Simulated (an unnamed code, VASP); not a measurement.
**Zn: VASP beside the unnamed code**

Contents of INCAR:

```
ALGO     = Fast           # electronic algorithm
EDIFF    = 1E-6           # SCF threshold, eV
ENCUT    = 520            # plane-wave cutoff, eV
GGA      = PS             # functional
ISIF     = 2              # what is computed and relaxed
ISMEAR   = 0              # smearing method
LASPH    = True           # aspherical terms in the spheres
LCHARG   = True           # write CHGCAR
LELF     = True           # ELF
LREAL    = False          # projectors in reciprocal space
LVHAR    = True         
LWAVE    = False          # write WAVECAR
NBANDS   = 19             # bands
NELM     = 80             # most SCF steps
PREC     = Accurate       # precision mode
SIGMA    = 0.1            # smearing width, eV
```

KPOINTS

```
k-points
0
Gamma
  27 27 14
```

POSCAR

```
Zn
1.0
    2.5894641455      0.0000000000      0.0000000000
   -1.2947320727      2.2425417322      0.0000000000
    0.0000000000      0.0000000000      4.9140459337
Zn
2
Direct
    0.3333333333      0.6666666667      0.2500000000
    0.6666666667      0.3333333333      0.7500000000
```

Input for the unnamed code:

```yaml
crystal:
  lattice:
    - [2.5894641455, 0.0, 0.0]
    - [-1.2947320727, 2.2425417322, 0.0]
    - [0.0, 0.0, 4.9140459337]
  atoms:
    - { symbol: Zn, position: [0.3333333333, 0.6666666667, 0.25] }
    - { symbol: Zn, position: [0.6666666667, 0.3333333333, 0.75] }
basis:
  ecutwfc: 420
kpoints:
  mp_grid: { grid: [27, 27, 14] }
hamiltonian:
  xc: pbesol
  pseudopotentials: { kind: paw, paw: { folder: soft_1 } }
scf:
  occupations: { method: gaussian, width: 0.1 }
output:
  forces: true
  stress: true
  eigenvalues: true
```

Alike in both runs: task single point; functional PBEsol; k mesh 27 × 27 × 14; occupations gaussian, width 0.1 eV; no spin polarisation.

|  | VASP | unnamed code |
| --- | --- | --- |
| version | VASP 6.6.1 | unnamed code |
| potentials or method | VASP PAW PBE potentials, release 64 (Zn) | scalar-relativistic, plane waves, PAW |
| plane-wave cutoff (eV) | 520 | 420 |
| valence electrons in the cell | 24 | 24 |

VASP gave:

```
gap on the k mesh at the Fermi level (eV)                     : none
pressure (GPa)                                                : 1.0
traceless stress, the component that is largest in VASP (GPa) : -1.01
```

**Question.** Estimate the unnamed code's values.

**Answer.** gap on the k mesh at the Fermi level (eV): none; pressure (GPa): 0.1; traceless stress, the component that is largest in VASP (GPa): -0.82.

VASP's potentials were made for PBE, not for PBEsol, and the unnamed code warns of the same on its side. A gap of «none» marks a metal or a gap that the smearing closes. The functional is the same, so the differences come from potentials, cutoffs and numerics.

How long it took:

|  | VASP | unnamed code |
| --- | --- | --- |
| wall time | not given | 20 s |
| run on | 1 core | 2 threads |
| processor | Intel Xeon 8259CL | Intel Xeon at 2.6 GHz (Ice Lake) |
| launch command | `mpirun -np 1 vasp_std > vasp.out` | `dft run input.yaml --threads 2 --pin off --max-ram 6144MiB --backend cpu --events-out ev --progress --plain --runs-dir out` |

Each run was timed once on a shared host, so it is rough. A time includes anything else that the run computed. The unnamed code was a development build.
